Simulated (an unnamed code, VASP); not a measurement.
One calculation of CdS, two programs

```
Cd S
1.0
     4.26117    0.00000    0.00000
    -2.13058    3.69028    0.00000
     0.00000    0.00000    5.80417
Cd S
1 1
Direct
  0.00000 0.00000 0.44269
  0.66667 0.33333 0.43431
```

Alike in both runs: task relaxation of cell and atoms; functional PBE; dispersion D3(BJ); k mesh 7 × 7 × 5; occupations fermi-dirac, width 0.05 eV; no spin polarisation.

|  | VASP | unnamed code |
| --- | --- | --- |
| version | VASP 6.6.1 | unnamed code |
| potentials or method | VASP PAW PBE potentials, release 64 (Cd, S) | unnamed-code PAW |
| plane-wave cutoff (eV) | 600 | 420 |
| valence electrons in the cell | 18 | 26 |

VASP gave:

| Item | Value |
| --- | --- |
| gap on the k mesh at the Fermi level, each at its own relaxed structure (eV) | 0.93 |
| relaxed volume (Å³/atom) | 28.09 |
| relaxed length of the cell vector where the two differ most in proportion (Å) | 3.843 |

Q: Which values does the unnamed code return?

A: gap on the k mesh at the Fermi level, each at its own relaxed structure (eV): 0.94; relaxed volume (Å³/atom): 28.16; relaxed length of the cell vector where the two differ most in proportion (Å): 3.856.

VASP's potentials hold 18 valence electrons a cell and the unnamed code's 26, so a difference there can come from the potentials and not from the codes.

Noted on VASP's run: the volume moved by over 15 %. Noted on the unnamed code's run: the volume moved by over 15 %; odd divisions of the mesh miss points on the zone boundary, where band edges often lie, so the gap on the mesh can be too wide; the plane-wave basis is chosen anew once the cell has moved, so the energies of steps on either side of that aren't comparable.

Run times:

|  | VASP | unnamed code |
| --- | --- | --- |
| wall time | not given | 42 s |
| run on | 1 core | 2 threads |
| processor | Intel Xeon Platinum 8488C (Sapphire Rapids) | Arm Neoverse V2 |
| launch command | `mpirun -np 1 vasp_std > vasp.out` | `dft run input.yaml --threads 2 --pin off --max-ram 5632MiB --backend cpu --events-out ev --progress --plain --runs-dir out` |

Each time is that of a single run on a host shared with other jobs, which can slow it. The unnamed code's time covers its whole relaxation, of 16 steps. The unnamed code was a development build. These times show the scale of the cost.
